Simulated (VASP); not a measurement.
Runs of VASP 6.6.1 on Rb. The structure is that of space group P6/mmm (No. 191), or close to it. The cells are those of the table. This isn't the form of Rb at room conditions, which is bcc.

| task | cell | k mesh | cutoff (eV) | gap on the mesh (eV) | pressure (GPa) |
| --- | --- | --- | --- | --- | --- |
| single point | a = 8.434, b = 8.434, c = 5.068 Å, angles 90.0, 90.0, 120.0°, 3 atoms | 6 × 6 × 9 | 520 | none | -0.1 |
| single point | a = 8.536, b = 8.536, c = 5.130 Å, angles 90.0, 90.0, 120.0°, 3 atoms | 6 × 6 × 9 | 520 | none | -0.2 |
| single point | a = 7.877, b = 7.877, c = 4.733 Å, angles 90.0, 90.0, 120.0°, 3 atoms | 6 × 6 × 9 | 520 | none | 0.4 |
| single point | a = 8.328, b = 8.328, c = 5.004 Å, angles 90.0, 90.0, 120.0°, 3 atoms | 6 × 6 × 9 | 520 | none | -0.1 |
| single point | a = 8.220, b = 8.220, c = 4.939 Å, angles 90.0, 90.0, 120.0°, 3 atoms | 6 × 6 × 9 | 520 | none | 0.0 |
| relaxation of cell and atoms | relaxed from a = 7.896, b = 7.896, c = 4.840 Å, angles 90.0, 90.0, 120.0°, 3 atoms | 5 × 5 × 7 | 600 | none | 0.0 |
| single point | a = 7.995, b = 7.995, c = 4.804 Å, angles 90.0, 90.0, 120.0°, 3 atoms | 6 × 6 × 9 | 520 | none | (a) |
| single point | a = 8.109, b = 8.109, c = 4.873 Å, angles 90.0, 90.0, 120.0°, 3 atoms | 6 × 6 × 9 | 520 | none | 0.1 |

Alike in all rows: level BLYP; potentials or basis VASP PAW PBE potentials, release 64 (Rb_sv); no spin polarisation; smearing fermi-dirac 0.1 eV.

Task: Estimate the missing entries.

Result: (a) 0.2.

Caveats: the PAW data sets were made with another functional, which shifts forces and pressure a little.

A k mesh can miss the band edges, and the runs leave out spin-orbit coupling on Rb.

A gap of «none» marks levels without a gap at the run's occupations.

Wall time of the runs with 3 atoms in the input: BLYP single point (7 runs), 1.7 to 3 min each; BLYP cell relaxation, 8.6 min. They ran on one MPI rank of AMD EPYC 9R45 (Zen 5) or Intel Xeon Platinum 8488C (Sapphire Rapids). Launch command: `mpirun -np 1 vasp_std > vasp.out`. This isn't a like-for-like benchmark. The hosts were shared with other jobs, which can slow a run.
